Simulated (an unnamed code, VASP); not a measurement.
# BiH2 in VASP and in the unnamed code

```
Bi H
1.0
     3.45450    0.00000    0.00000
    -1.72725    2.99168    0.00000
     0.00000    0.00000    5.08187
Bi H
1 2
Direct
  0.00000 0.00000 0.00000
  0.33333 0.66667 0.72000
  0.66667 0.33333 0.28000
```

Alike in both runs: task relaxation of cell and atoms; functional PBE; dispersion D3(BJ); k mesh 6 × 6 × 4; occupations gaussian, width 0.1 eV; no spin polarisation.

|  | VASP | unnamed code |
| --- | --- | --- |
| version | VASP 6.6.1 | unnamed code |
| potentials or method | VASP PAW PBE potentials, release 64 (Bi_d, H), cutoff 600 eV | scalar-relativistic, plane waves, PAW |
| valence electrons in the cell | 17 | 17 |

|  | VASP | unnamed code | unnamed code less VASP |
| --- | --- | --- | --- |
| gap on the k mesh at the Fermi level, each at its own relaxed structure (eV) | none | none | - |
| relaxed volume (Å³/atom) | 14.01 | 14.04 | +0.031 |
| relaxed length of the cell vector where the two differ most in proportion (Å) | 3.536 | 3.538 | +0.0030 |

A gap of «none» marks a metal or a gap that the smearing closes.

Neither program's run includes spin-orbit coupling. Noted on VASP's run: the volume moved by over 15 %.

Cost of the runs:

|  | VASP | unnamed code |
| --- | --- | --- |
| wall time | not given | 11 s |
| run on | 1 core | 1 thread |
| processor | AMD EPYC 7R13 | Arm Neoverse V2 |
| launch command | `mpirun -np 1 vasp_std > vasp.out` | `dft run input.yaml --threads 1 --pin off --max-ram 2048MiB --backend cpu --events-out ev --progress --plain --runs-dir out` |

Each time is that of a single run on a shared host, so it is rough. The unnamed code's time covers its whole relaxation, of 9 steps. The unnamed code was a development build. These times show the scale of the cost.
